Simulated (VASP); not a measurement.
Al16CN14 (a cell with a defect): single point with PBE

System: Al16CN14 (a cell with a defect).

```
Al N C
1.0
     6.25951    0.00000    0.00000
    -3.12976    5.42090    0.00000
     0.00000    0.00000   10.03481
Al N C
16 14 1
Direct
  0.33356 0.16762 0.25142
  0.16699 0.33159 0.49876
  0.33476 0.16622 0.75036
  0.16431 0.33279 0.00035
  0.33335 0.66646 0.25264
  0.16827 0.83332 0.50132
  0.33496 0.66609 0.74987
  0.16792 0.83374 0.99711
  0.82822 0.16641 0.25333
  0.67077 0.33567 0.50068
  0.83470 0.16641 0.74962
  0.66606 0.33170 0.99903
  0.81115 0.65519 0.25219
  0.67051 0.83439 0.50056
  0.83593 0.66656 0.74645
  0.66732 0.83530 0.99756
  0.33479 0.16654 0.43844
  0.16274 0.33100 0.19020
  0.33040 0.16753 0.94253
  0.16998 0.33190 0.69012
  0.33444 0.66921 0.43983
  0.33205 0.66705 0.94135
  0.17309 0.83381 0.69378
  0.83219 0.16731 0.44103
  0.66010 0.32806 0.18701
  0.83319 0.16874 0.93959
  0.66739 0.32954 0.69339
  0.66371 0.83525 0.18580
  0.83321 0.66733 0.94221
  0.66819 0.83234 0.69329
  0.83817 0.67017 0.43885
```

- Program: VASP 6.6.1
- Task: single point
- Functional: PBE
- Potentials or basis: VASP PAW PBE potentials, release 64 (Al, N, C)
- Cutoff: 520 eV
- k mesh: 2 × 2 × 2, shifted
- Occupations: fermi-dirac, width 0.01 eV
- Spin: no spin polarisation

* Pressure: 1.6 GPa
* Largest force: 0.309 eV/Å
* Band gap on the k mesh: 2.36 eV

Forces on the atoms (eV/Å):
```
Al  -0.229  0.056  0.148
Al  -0.129  0.100 -0.072
Al   0.125 -0.067 -0.085
Al  -0.123  0.074 -0.090
Al   0.184 -0.134 -0.046
Al  -0.119  0.085 -0.079
Al   0.133 -0.041 -0.118
Al  -0.185  0.010 -0.225
Al   0.230 -0.123 -0.041
Al  -0.142  0.092 -0.068
Al   0.103 -0.090 -0.110
Al  -0.095  0.095 -0.272
Al  -0.040  0.160  0.151
Al  -0.072  0.037 -0.052
Al   0.104 -0.082 -0.098
Al  -0.079  0.060 -0.092
N    0.183 -0.116  0.165
N   -0.121  0.104  0.122
N    0.184 -0.079  0.066
N   -0.184  0.092  0.082
N    0.149 -0.045  0.034
N    0.115 -0.156  0.182
N   -0.166  0.111  0.091
N    0.132 -0.093  0.069
N    0.238 -0.089 -0.176
N    0.161 -0.084  0.132
N   -0.178  0.094  0.084
N   -0.210  0.080  0.047
N    0.173 -0.043 -0.006
N   -0.229  0.136  0.135
C    0.089 -0.145  0.123
```

Stress tensor (GPa, compression positive):
```
 2.28 -0.29  0.22
-0.29  1.23  0.18
 0.22  0.18  1.26
```

Levels at points of the mesh, in eV from the valence-band top:
| k point | band 58 | band 59 | band 60 | band 61 | band 62 | band 63 | band 64 | band 65 |
| --- | --- | --- | --- | --- | --- | --- | --- | --- |
| (0.25, 0.25, 0.25) | -1.13 | -0.80 | -0.45 | -0.35 | 2.39 | 2.93 | 3.38 | 4.47 |

Run time: 15 min on 1 thread of Intel Xeon 8259CL, with other jobs on the host, peak memory 0.55 GiB.

Caveat: the k points lie up to 0.58 Å⁻¹ apart.
